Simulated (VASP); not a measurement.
## YN: single point with PBE

Crystal: YN.

```
CELL_PARAMETERS angstrom
0.00000 2.64799 2.64799
2.64799 0.00000 2.64799
2.64799 2.64799 0.00000
ATOMIC_POSITIONS crystal
Y 0.00000 0.00000 0.00000
N 0.75000 0.75000 0.75000
```

```yaml
Program: VASP 6.6.1
Task: single point
Functional: PBE
Potentials_or_basis: VASP PAW PBE potentials, release 64 (Y_sv, N)
Cutoff: 600 eV
k_mesh: 6 × 6 × 6
Occupations: gaussian, width 0.1 eV
Spin: collinear spin, zero start
Starting_moments: "[0.0, 0.0] μB"
```

| Quantity | Value |
| --- | --- |
| Pressure | -1.3 GPa |
| Band gap on the k mesh | 2.03 eV (least direct gap 2.23 eV) |
| Net moment | 0.00 μB per cell |
| Valence electrons inside the program's atomic spheres | Y 9.88; N 3.66 |

Levels at points of the mesh, in eV from the valence-band top:
Spin up:
```csv
k point,band 5,band 6,band 7,band 8,band 9,band 10,band 11,band 12
"(0.00, 0.00, 0.00)",-11.83,-1.50,-1.50,-1.50,2.03,5.41,5.41,8.48
"(0.50, 0.00, 0.00)",-11.08,-1.52,-1.02,-1.02,4.30,5.70,5.70,6.65
"(0.50, 0.50, 0.00)",-10.83,-2.54,-0.02,-0.02,2.30,5.12,6.92,7.37
```
Spin down:
| k point | band 5 | band 6 | band 7 | band 8 | band 9 | band 10 | band 11 | band 12 |
| --- | --- | --- | --- | --- | --- | --- | --- | --- |
| (0.00, 0.00, 0.00) | -11.83 | -1.50 | -1.50 | -1.50 | 2.03 | 5.41 | 5.41 | 8.48 |
| (0.50, 0.00, 0.00) | -11.08 | -1.52 | -1.02 | -1.02 | 4.30 | 5.70 | 5.70 | 6.65 |
| (0.50, 0.50, 0.00) | -10.83 | -2.54 | -0.02 | -0.02 | 2.30 | 5.12 | 6.92 | 7.37 |

Run time: 46 s on 1 thread of AMD EPYC 7R43 64-Core Processor (Zen 3), with other jobs on the host, peak memory 0.17 GiB.

A k mesh can miss the band edges.
